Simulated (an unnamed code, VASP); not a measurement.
# PbS: VASP beside the unnamed code

INCAR

```
PREC = Accurate
ENCUT = 500
EDIFF = 1E-6
ISMEAR = 0
SIGMA = 0.01
LREAL = False
LASPH = True
NELM = 120
ALGO = Normal
ISIF = 2
LWAVE = False
LCHARG = True
GGA = PS
LELF = True
LVHAR = True
NBANDS = 17
GGA_COMPAT = False
```

File KPOINTS:

```
regular mesh
0
Gamma
  3 3 3
```

POSCAR

```
PbS
1.0
    4.0896976900      0.0000000000      0.0000000000
   -2.0448488450      3.5417820933      0.0000000000
    0.0000000000      0.0000000000      3.7881670000
Pb S
1 1
Direct
    0.0000000000      0.0000000000      0.0000000000
    0.6666666667      0.3333333333      0.5000000000
```

Input for the unnamed code:

```yaml
crystal:
  lattice:
    a: 4.08969769
    b: 4.08969769
    c: 3.788167
    alpha: 90.0
    beta: 90.0
    gamma: 120.0
  space_group: 187
  atoms:
    - { symbol: Pb, position: [0.0, 0.0, 0.0] }
    - { symbol: S, position: [0.6666666666666666, 0.3333333333333333, 0.5] }
kpoints:
  mp_grid:
    grid: [3, 3, 3]
hamiltonian:
  xc: pbesol
scf:
  occupations:
    method: fixed
output:
  eigenvalues: true
```

Alike in both runs: task single point; functional PBEsol; k mesh 3 × 3 × 3; no spin polarisation.

```csv
,VASP,unnamed code
version,VASP 6.6.1,unnamed code
potentials or method,"VASP PAW PBE potentials, release 64 (Pb_d, S), cutoff 500 eV","plane waves, PAW"
occupations,"gaussian, width 0.01 eV",fixed
valence electrons in the cell,20,20
```

|  | VASP | unnamed code | unnamed code less VASP |
| --- | --- | --- | --- |
| gap on the k mesh at the Fermi level (eV) | 0.61 | 0.61 | -0.004 |

VASP's potentials were made for PBE, not for PBEsol.

The k mesh is coarse, so the values compare programs but aren't converged. Spin-orbit coupling is off throughout.
